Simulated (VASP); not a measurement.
# BaZrO3 (Pm-3m) in VASP: further runs

BaZrO3 is run at these levels: r2SCAN; tasks: single point.

Program: VASP 6.6.1. These are calculated values, not measurements. Logs are shortened: lines on timing, memory, paths and dates and some standing lists are left out, and cuts for length are marked.

**1. The cell of the first run**

The structure is cubic, space group Pm-3m (No. 221). The conventional cell has a = 4.037 Å, b = 4.037 Å, c = 4.037 Å, α = 90.00°, β = 90.00°, γ = 90.00°. Ba (site symmetry m-3m) has 12 O at 2.85 Å and 8 Zr at 3.50 Å within 3.8 Å. Within 2.7 Å of Zr (site symmetry m-3m) lie 6 O at 2.02 Å. Within 2.7 Å of O (site symmetry 4/mmm) lie 2 Zr at 2.02 Å.

**2. Single point, r2SCAN (strain -4.0%)**

POSCAR

```
BaZrO3
1.0
    4.0371407176      0.0000000000      0.0000000000
    0.0000000000      4.0371407176      0.0000000000
    0.0000000000      0.0000000000      4.0371407176
Ba Zr O
1 1 3
Direct
    0.0000000000      0.0000000000      0.0000000000
    0.5000000000      0.5000000000      0.5000000000
    0.5000000000      0.5000000000      0.0000000000
    0.5000000000      0.0000000000      0.5000000000
    0.0000000000      0.5000000000      0.5000000000
```

INCAR.step1

```
PREC     = Accurate       # precision mode
ENCUT    = 520            # plane-wave cutoff, eV
ISMEAR   = 0              # smearing method
SIGMA    = 0.01           # smearing width, eV
LREAL    = F              # projectors in reciprocal space
LASPH    = T              # aspherical terms in the spheres
NELM     = 100            # most SCF steps
NBANDS   = 28             # bands
GGA      = PE             # functional
ALGO     = Normal         # electronic algorithm
EDIFF    = 1E-4           # SCF threshold, eV
LWAVE    = T              # write WAVECAR
LCHARG   = F              # write CHGCAR
```

INCAR.step2

```
PREC     = Accurate       # precision mode
ENCUT    = 520            # plane-wave cutoff, eV
EDIFF    = 1E-7           # SCF threshold, eV
ISMEAR   = 0              # smearing method
SIGMA    = 0.01           # smearing width, eV
LREAL    = F              # projectors in reciprocal space
LASPH    = T              # aspherical terms in the spheres
NELM     = 100            # most SCF steps
ALGO     = Normal         # electronic algorithm
ISIF     = 2              # what is computed and relaxed
LWAVE    = F              # write WAVECAR
LCHARG   = F              # write CHGCAR
METAGGA  = R2SCAN         # meta-GGA
LMIXTAU  = T            
NBANDS   = 28             # bands
ISTART   = 1
```

KPOINTS

```
Automatic mesh
0
Gamma
  6 6 6
```

Potentials or basis: VASP PAW PBE potentials, release 64 (Ba_sv, Zr_sv, O).

On the command line:

```sh
$ cat potpaw_PBE.64/Ba_sv/POTCAR potpaw_PBE.64/Zr_sv/POTCAR potpaw_PBE.64/O/POTCAR > POTCAR
$ cp INCAR.step1 INCAR
$ mpirun -np 1 vasp_std > vasp.out
$ cp INCAR.step2 INCAR
$ mpirun -np 1 vasp_std > vasp.out
```

OUTCAR:

```text
PREC = Accurate
   ENCUT = 520
   EDIFF = 1E-7
   ISMEAR = 0
   LREAL = F
   LASPH = T
   NELM = 100
   ISIF = 2
   METAGGA = R2SCAN
   ISTART = 1

 ion  position               nearest neighbor table
   1  0.000  0.000  0.000-   3 2.85   4 2.85   5 2.85   4 2.85   5 2.85   3 2.85   5 2.85   5 2.85
                             3 2.85   4 2.85   4 2.85   3 2.85   2 3.50   2 3.50   2 3.50   2 3.50
   2  0.500  0.500  0.500-   3 2.02   4 2.02   5 2.02   3 2.02   4 2.02   5 2.02   1 3.50   1 3.50
                             1 3.50   1 3.50   1 3.50   1 3.50   1 3.50   1 3.50
   3  0.500  0.500  0.000-   2 2.02   2 2.02   1 2.85   1 2.85   1 2.85   1 2.85
   4  0.500  0.000  0.500-   2 2.02   2 2.02   1 2.85   1 2.85   1 2.85   1 2.85
   5  0.000  0.500  0.500-   2 2.02   2 2.02   1 2.85   1 2.85   1 2.85   1 2.85

  LATTYP: Found a simple cubic cell.
 ALAT       =     4.0371407176

  Lattice vectors:

 A1 = (   4.0371407176,   0.0000000000,   0.0000000000)
 A2 = (   0.0000000000,   4.0371407176,   0.0000000000)
 A3 = (   0.0000000000,   0.0000000000,   4.0371407176)

Analysis of symmetry for initial positions (statically):
=====================================================================
 Subroutine PRICEL returns:
 Original cell was already a primitive cell.

 Routine SETGRP: Setting up the symmetry group for a
 simple cubic supercell.

 Subroutine GETGRP returns: Found 48 space group operations
 (whereof 48 operations were pure point group operations)
 out of a pool of 48 trial point group operations.

The static configuration has the point symmetry O_h .

Analysis of symmetry for dynamics (positions and initial velocities):
=====================================================================
 Subroutine PRICEL returns:
 Original cell was already a primitive cell.

 Routine SETGRP: Setting up the symmetry group for a
 simple cubic supercell.

 Subroutine GETGRP returns: Found 48 space group operations
 (whereof 48 operations were pure point group operations)
 out of a pool of 48 trial point group operations.

The dynamic configuration has the point symmetry O_h .

 Subroutine INISYM returns: Found 48 space group operations
 (whereof 48 operations are pure point group operations),
[... 91 lines left out ...]
   ISPIN  =      1    spin polarized calculation?
   LNONCOLLINEAR =      F non collinear calculations
   LSORBIT =      F    spin-orbit coupling
   LASPH  =      T    aspherical Exc in radial PAW
   ENCUT  =  520.0 eV  38.22 Ry    6.18 a.u.   7.51  7.51  7.51*2*pi/ulx,y,z
   NELM   =    100;   NELMIN=  2; NELMDL=  0     # of ELM steps
   EDIFF  = 0.1E-06   stopping-criterion for ELM
   LREAL  =      F    real-space projection
   EDIFFG = 0.1E-05   stopping-criterion for IOM
   NSW    =      0    number of steps for IOM
   IBRION =     -1    ionic relax: 0-MD 1-quasi-New 2-CG
   NFREE  =      0    steps in history (QN), initial steepest desc. (CG)
   ISIF   =      2    stress and relaxation
   ISYM   =      2    0-nonsym 1-usesym 2-fastsym
   POTIM  = 0.5000    time-step for ionic-motion
   TEBEG  =    0.0;   TEEND  =   0.0 temperature during run
   PSTRESS=    0.0 pullay stress
   NELECT =      40.0000    total number of electrons
   NUPDOWN=      -1.0000    fix difference up-down
   EMIN   =  10.00;   EMAX   =-10.00  energy-range for DOS
   EFERMI =   0.00;   METHOD = LEGACY
   ISMEAR =     0;   SIGMA  =   0.01  broadening in eV -4-tet -1-fermi 0-gaus
   EFERMI_NEDOS =   21; number of points for ismear=-14 and -15
   IALGO  =     38    algorithm
   IMIX   =      4    mixing-type and parameters
     AMIX     =   0.40;   BMIX     =  1.00
     AMIX_MAG =   1.60;   BMIX_MAG =  1.00
  volume/ion in A,a.u.               =      13.16        88.81
  Fermi-wavevector in a.u.,A,eV,Ry     =   1.386823  2.620715 26.167775  1.923277
  Thomas-Fermi vector in A             =   2.511102
   LORBIT       =      0    0 simple, 1 ext, 2 COOP (PROOUT), +10 PAW based schemes
   METAGGA = R2SCAN    functional components
   LHFCALC =     F    Hartree Fock is set to
   AEXX    =    0.0000 exact exchange contribution
   IVDW    =     0    specifies the selected vdW correction
   LEPSILON=     F    determine dielectric tensor
   LRPA    =     F    only Hartree local field effects (RPA)
 non-spin polarized calculation
 Gauss-broadening in eV      SIGMA  =   0.01
  energy-cutoff  :      520.00
  volume of cell :       65.80
 maximum number of plane-waves:      1800
   NGX = 15   NGY = 15   NGZ = 15

 number of electron      39.9999976 magnetization

 Free energy of the ion-electron system (eV)
  ---------------------------------------------------
  ext. energy  EPLUGINS =         0.00000000
  ---------------------------------------------------
  free energy    TOTEN  =       -84.40058608 eV

  energy without entropy =      -84.40058608  energy(sigma->0) =      -84.40058608

 E-fermi :   4.5279     XC(G=0): -12.0159

 val. band max:        4.3266824812   @ k =   0.5000   0.5000   0.5000
 cond. band min:       8.2828353015   @ k =   0.0000   0.0000   0.0000
 fundamental gap:      3.9561528203
 Fermi energy:         4.5279495614

 k-point     1 :       0.0000    0.0000    0.0000
  band No.  band energies     occupation
      1     -43.4454      2.00000
      2     -21.3548      2.00000
      3     -21.0717      2.00000
      4     -21.0717      2.00000
      5     -21.0717      2.00000
      6     -13.1725      2.00000
[... 609 lines left out ...]
     27      14.8472      0.00000
     28      14.8472      0.00000

------------------------ aborting loop because EDIFF is reached ----------------------------------------

  FORCE on cell =-STRESS in cart. coord.  units (eV):
  Direction    XX          YY          ZZ          XY          YZ          ZX
  --------------------------------------------------------------------------------------
  -------------------------------------------------------------------------------------
  Total       11.4025285     11.4025285     11.4025285      0.0000000      0.0000000     -0.0000000
  in kB      277.6451469    277.6451469    277.6451469      0.0000000      0.0000000     -0.0000000
  external PRESSURE =     277.6451469 kB  Pullay stress =       0.0000000 kB

 VOLUME and BASIS-vectors are now :
 -----------------------------------------------------------------------------
  energy-cutoff  :      520.00
  volume of cell :       65.80
      direct lattice vectors                 reciprocal lattice vectors
     4.037140718  0.000000000  0.000000000     0.247700061  0.000000000  0.000000000
     0.000000000  4.037140718  0.000000000     0.000000000  0.247700061  0.000000000
     0.000000000  0.000000000  4.037140718     0.000000000  0.000000000  0.247700061

 POSITION                                       TOTAL-FORCE (eV/Angst)
 -----------------------------------------------------------------------------------
      0.00000      0.00000      0.00000         0.000000      0.000000      0.000000
      2.01857      2.01857      2.01857         0.000000      0.000000      0.000000
      2.01857      2.01857      0.00000         0.000000      0.000000      0.000000
      2.01857      0.00000      2.01857         0.000000      0.000000      0.000000
      0.00000      2.01857      2.01857         0.000000      0.000000      0.000000
 -----------------------------------------------------------------------------------
    total drift:                                0.000000      0.000000     -0.000000

  FREE ENERGIE OF THE ION-ELECTRON SYSTEM (eV)
  ---------------------------------------------------
  free  energy   TOTEN  =       -84.4005860813 eV

  energy  without entropy=      -84.4005860813  energy(sigma->0) =      -84.40058608
```

OUTCAR.step1:

```text
PREC = Accurate
   ENCUT = 520
   ISMEAR = 0
   LREAL = F
[... 847 lines left out ...]
      2.01857      2.01857      2.01857         0.000000      0.000000      0.000000
      2.01857      2.01857      0.00000         0.000000      0.000000      0.000000
      2.01857      0.00000      2.01857         0.000000      0.000000      0.000000
      0.00000      2.01857      2.01857         0.000000      0.000000      0.000000
 -----------------------------------------------------------------------------------
    total drift:                                0.000000      0.000000     -0.000000

  FREE ENERGIE OF THE ION-ELECTRON SYSTEM (eV)
  ---------------------------------------------------
  free  energy   TOTEN  =       -40.8843024630 eV

  energy  without entropy=      -40.8843024630  energy(sigma->0) =      -40.88430246
```

OSZICAR.step1:

```text
N       E                     dE             d eps       ncg     rms          rms(c)
DAV:   1     0.312615278657E+03    0.31262E+03   -0.22291E+04  1120   0.142E+03
DAV:   2    -0.282487820202E+02   -0.34086E+03   -0.33166E+03  1368   0.360E+02
DAV:   3    -0.477277828496E+02   -0.19479E+02   -0.19400E+02  1792   0.798E+01
DAV:   4    -0.482319376083E+02   -0.50415E+00   -0.50332E+00  1500   0.103E+01
DAV:   5    -0.482405073357E+02   -0.85697E-02   -0.85689E-02  1572   0.113E+00    0.367E+01
DAV:   6    -0.408310147547E+02    0.74095E+01   -0.34521E+01  1312   0.401E+01    0.166E+01
DAV:   7    -0.408828231729E+02   -0.51808E-01   -0.25596E+00  1532   0.861E+00    0.980E+00
DAV:   8    -0.408913143277E+02   -0.84912E-02   -0.26943E-01  1276   0.381E+00    0.755E-01
DAV:   9    -0.408835046459E+02    0.78097E-02   -0.69940E-02  1336   0.143E+00    0.449E-01
DAV:  10    -0.408844585958E+02   -0.95395E-03   -0.12766E-02  1452   0.931E-01    0.194E-01
DAV:  11    -0.408842757336E+02    0.18286E-03   -0.10995E-03  1340   0.268E-01    0.401E-02
DAV:  12    -0.408843024630E+02   -0.26729E-04   -0.94553E-05   784   0.742E-02
   1 F= -.40884302E+02 E0= -.40884302E+02  d E =-.179314-126
```

It took 70 s on 1 thread of AMD EPYC 9R45 (Zen 5), shared host; peak memory 0.16 GiB.

What came out:

```yaml
Free_energy: -84.4006 eV
Pressure: 27.8 GPa
Band_gap_on_the_k_mesh: 3.96 eV (least direct gap 4.03 eV)
```

Caveat: the cell differs from its parent crystal (strain -4.0%); the cell stands under pressure; the PAW data sets were made with another functional, which shifts forces and pressure a little; spin-orbit coupling is left out, which moves the levels of the heavy elements. A k mesh can miss the band edges.

**3. Single point, r2SCAN (strain -3.0%)**

POSCAR: that of step 2 with these lines changed.

```diff
@@ -2,5 +2,5 @@
 1.0
-    4.0371407176      0.0000000000      0.0000000000
-    0.0000000000      4.0371407176      0.0000000000
-    0.0000000000      0.0000000000      4.0371407176
+    4.0791942668      0.0000000000      0.0000000000
+    0.0000000000      4.0791942668      0.0000000000
+    0.0000000000      0.0000000000      4.0791942668
 Ba Zr O
```

INCAR.step1

```
  PREC = Accurate
  ENCUT = 520
  ISMEAR = 0
  SIGMA = 0.01
  LREAL = F
  LASPH = T
  NELM = 80
  NBANDS = 28
  GGA = PE
  ALGO = Normal
  EDIFF = 1E-4
  LWAVE = T
  LCHARG = F
```

INCAR.step2

```
  PREC = Accurate
  ENCUT = 520
  EDIFF = 1E-6
  ISMEAR = 0
  SIGMA = 0.01
  LREAL = F
  LASPH = T
  NELM = 80
  ALGO = Normal
  ISIF = 2
  LWAVE = F
  LCHARG = F
  METAGGA = R2SCAN
  LMIXTAU = T
  NBANDS = 28
  ISTART = 1
```

KPOINTS

```
regular mesh
0
Gamma
  6 6 6
```

Potentials or basis: VASP PAW PBE potentials, release 64 (Ba_sv, Zr_sv, O).

On the command line:

```sh
$ cat potpaw_PBE.64/Ba_sv/POTCAR potpaw_PBE.64/Zr_sv/POTCAR potpaw_PBE.64/O/POTCAR > POTCAR
$ cp INCAR.step1 INCAR
$ mpirun -np 1 vasp_std > vasp.out
$ cp INCAR.step2 INCAR
$ mpirun -np 1 vasp_std > vasp.out
```

It took 60 s on 1 thread of AMD EPYC 9R45 (Zen 5), shared host; peak memory 0.16 GiB.

Results (log left out):

* Free energy: -84.7093 eV
* Pressure: 19.7 GPa
* Band gap on the k mesh: 3.89 eV (least direct gap 4.02 eV)

Levels at points of the mesh, in eV from the valence-band top:
| k point | band 18 | band 19 | band 20 | band 21 | band 22 | band 23 |
| --- | --- | --- | --- | --- | --- | --- |
| (0.00, 0.00, 0.00) | -0.13 | -0.13 | -0.13 | 3.89 | 3.89 | 3.89 |
| (0.50, 0.00, 0.00) | -1.84 | -0.33 | -0.33 | 4.42 | 6.80 | 6.80 |
| (0.50, 0.50, 0.00) | -0.92 | -0.58 | -0.09 | 6.76 | 6.76 | 7.47 |
| (0.50, 0.50, 0.50) | 0.00 | 0.00 | 0.00 | 6.96 | 6.96 | 6.96 |

Caveat: the cell differs from its parent crystal (strain -3.0%); the cell stands under pressure; the PAW data sets were made with another functional, which shifts forces and pressure a little; spin-orbit coupling is left out, which moves the levels of the heavy elements. A k mesh can miss the band edges.

**4. Single point, r2SCAN (strain -2.0%)**

POSCAR: that of step 3 with these lines changed.

```diff
@@ -2,5 +2,5 @@
 1.0
-    4.0791942668      0.0000000000      0.0000000000
-    0.0000000000      4.0791942668      0.0000000000
-    0.0000000000      0.0000000000      4.0791942668
+    4.1212478159      0.0000000000      0.0000000000
+    0.0000000000      4.1212478159      0.0000000000
+    0.0000000000      0.0000000000      4.1212478159
 Ba Zr O
```

INCAR.step1

```
PREC = Accurate
ENCUT = 520
ISMEAR = 0
SIGMA = 0.01
LREAL = F
LASPH = T
NELM = 80
NBANDS = 28
GGA = PE
ALGO = Normal
EDIFF = 1E-4
LWAVE = T
LCHARG = F
```

INCAR.step2

```
PREC = Accurate
ENCUT = 520
EDIFF = 1E-6
ISMEAR = 0
SIGMA = 0.01
LREAL = F
LASPH = T
NELM = 80
ALGO = Normal
ISIF = 2
LWAVE = F
LCHARG = T
METAGGA = R2SCAN
LMIXTAU = T
LELF = T
LVHAR = T
NBANDS = 28
ISTART = 1
```

KPOINTS is that of step 3.

On the command line:

```sh
$ cat potpaw_PBE.64/Ba_sv/POTCAR potpaw_PBE.64/Zr_sv/POTCAR potpaw_PBE.64/O/POTCAR > POTCAR
$ cp INCAR.step1 INCAR
$ mpirun -np 1 vasp_std > vasp.out
$ cp INCAR.step2 INCAR
$ mpirun -np 1 vasp_std > vasp.out
```

It took 63 s on 1 thread of AMD EPYC 9R45 (Zen 5), shared host; peak memory 0.18 GiB.

Results (log left out):

```yaml
Free_energy: -84.9239 eV
Pressure: 12.6 GPa
Band_gap_on_the_k_mesh: 3.82 eV (least direct gap 4.00 eV)
```

Levels at points of the mesh, in eV from the valence-band top:
```csv
k point,band 16,band 17,band 18,band 19,band 20,band 21,band 22,band 23,band 24,band 25
"(0.00, 0.00, 0.00)",-1.09,-1.09,-0.18,-0.18,-0.18,3.82,3.82,3.82,5.24,5.24
"(0.50, 0.00, 0.00)",-1.82,-1.80,-1.80,-0.39,-0.39,4.32,6.58,6.58,7.17,7.57
"(0.50, 0.50, 0.00)",-2.55,-0.94,-0.94,-0.68,-0.08,6.54,6.54,7.29,7.46,8.69
"(0.50, 0.50, 0.50)",-2.58,-2.58,0.00,0.00,0.00,6.83,6.83,6.83,8.02,8.02
```

Caveat: the cell differs from its parent crystal (strain -2.0%); the cell stands under pressure; the PAW data sets were made with another functional, which shifts forces and pressure a little; spin-orbit coupling is left out, which moves the levels of the heavy elements.

**5. The runs side by side**

```tsv
cell	gap on the mesh (eV)	pressure (GPa)
a = 4.037 Å, 5 atoms	3.96	27.8
a = 4.079 Å, 5 atoms	3.89	19.7
a = 4.121 Å, 5 atoms	3.82	12.6
```

Alike in all rows: task single point; level r2SCAN; potentials or basis VASP PAW PBE potentials, release 64 (Ba_sv, Zr_sv, O); no spin polarisation; k mesh 6 × 6 × 6; cutoff (eV) 520; smearing gaussian 0.01 eV.

Caveats: the cell stands under pressure; the PAW data sets were made with another functional, which shifts forces and pressure a little; spin-orbit coupling is left out, which moves the levels of the heavy elements.

Total energies depend on the potentials used, so only differences within one code and one set of settings carry meaning.
